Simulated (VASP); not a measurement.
A run of VASP 6.6.1:

File INCAR:

```
PREC = Accurate
ENCUT = 600
EDIFF = 1E-6
ISMEAR = 0
SIGMA = 0.15
LREAL = F
LASPH = T
NELM = 200
ALGO = Normal
ISIF = 2
LWAVE = F
LCHARG = T
ISPIN = 2
MAGMOM = 0 0 1 0 0 0
LORBIT = 11
LMAXMIX = 4
GGA = PE
LELF = T
LVHAR = T
NBANDS = 30
GGA_COMPAT = F
```

File KPOINTS:

```
Automatic mesh
0
Gamma
  3 3 3
```

File POSCAR:

```
B2RuN3
1.0
    3.2358906515      0.0000000000      0.0000000000
    0.0000000000      3.2358906515      0.0000000000
    0.0000000000      0.0000000000      4.3608528746
B Ru N
2 1 3
Direct
    0.5000000000      0.0000000000      0.7781293153
    0.0000000000      0.5000000000      0.7781293153
    0.5000000000      0.5000000000      0.2025262042
    0.5000000000      0.5000000000      0.6747130745
    0.0000000000      0.0000000000      0.3353559151
    0.0000000000      0.0000000000      0.6796633756
```

Potentials or basis: VASP PAW PBE potentials, release 64 (B, Ru_pv, N).

Run with:

```console
$ cat potpaw_PBE.64/B/POTCAR potpaw_PBE.64/Ru_pv/POTCAR potpaw_PBE.64/N/POTCAR > POTCAR
$ mpirun -np 1 vasp_std > vasp.out
```

Hardware: 1 thread of Intel Xeon 8481C, with other jobs on the host.

Estimate the wall time of this run.

It took 23 s on 1 thread of Intel Xeon 8481C, on a shared host, peak memory 0.19 GiB. Counts: scf iterations 15, k points 6.
